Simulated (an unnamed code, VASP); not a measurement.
GaAuC2N2: VASP beside the unnamed code

```
CELL_PARAMETERS angstrom
3.09420 -0.39614 0.61218
-0.65751 5.93954 -0.92950
0.18841 -2.97560 5.27089
ATOMIC_POSITIONS crystal
Ga 0.00000 0.00000 0.00000
C 0.80123 0.80006 0.19972
C 0.19877 0.19994 0.80028
Au 0.50000 0.50000 0.50000
N 0.68828 0.68809 0.31182
N 0.31172 0.31191 0.68818
```

Alike in both runs: functional PBE; k mesh 4 × 4 × 4; occupations gaussian, width 0.1 eV; no spin polarisation.

The unnamed code relaxed the structure, and its values are those at the end. VASP's run is a single point on that final structure, the one shown.

```csv
,VASP,unnamed code
version,VASP 6.6.1,unnamed code
potentials or method,"VASP PAW PBE potentials, release 64 (Ga_d, C, Au, N)","scalar-relativistic, plane waves, PAW"
plane-wave cutoff (eV),520,420
valence electrons in the cell,42,50
```

```csv
,VASP,unnamed code,unnamed code less VASP
gap on the k mesh at the Fermi level (eV),none,none,-
pressure (GPa),0.5,0.0,-0.43
rms of the force components (eV/Å),0.184,0.008,-0.1764
```

A gap of «none» marks a metal or a gap that the smearing closes. One of these differences is far larger than is usual between the two programs; its cause wasn't traced. The functional is the same, so the differences come from potentials, cutoffs and numerics. VASP's potentials hold 42 valence electrons a cell and the unnamed code's 50, so a difference there can come from the potentials and not from the codes.

The k mesh is coarse, so the values compare programs but aren't converged. Spin-orbit coupling is off throughout. Noted on VASP's run: the standard files for N, O and F lose accuracy on very short bonds.

How long it took:

- unnamed code: 209 s of wall time on 1 thread of an Intel Xeon Platinum 8488C (Sapphire Rapids), started by `dft run input.yaml --threads 1 --pin off --max-ram 2560MiB --backend cpu --events-out ev --progress --plain --runs-dir out`.

Each time is that of a single run on a shared host, so it is rough. The unnamed code's time covers its whole relaxation, of 29 steps. The unnamed code was a development build. These times show the scale of the cost.
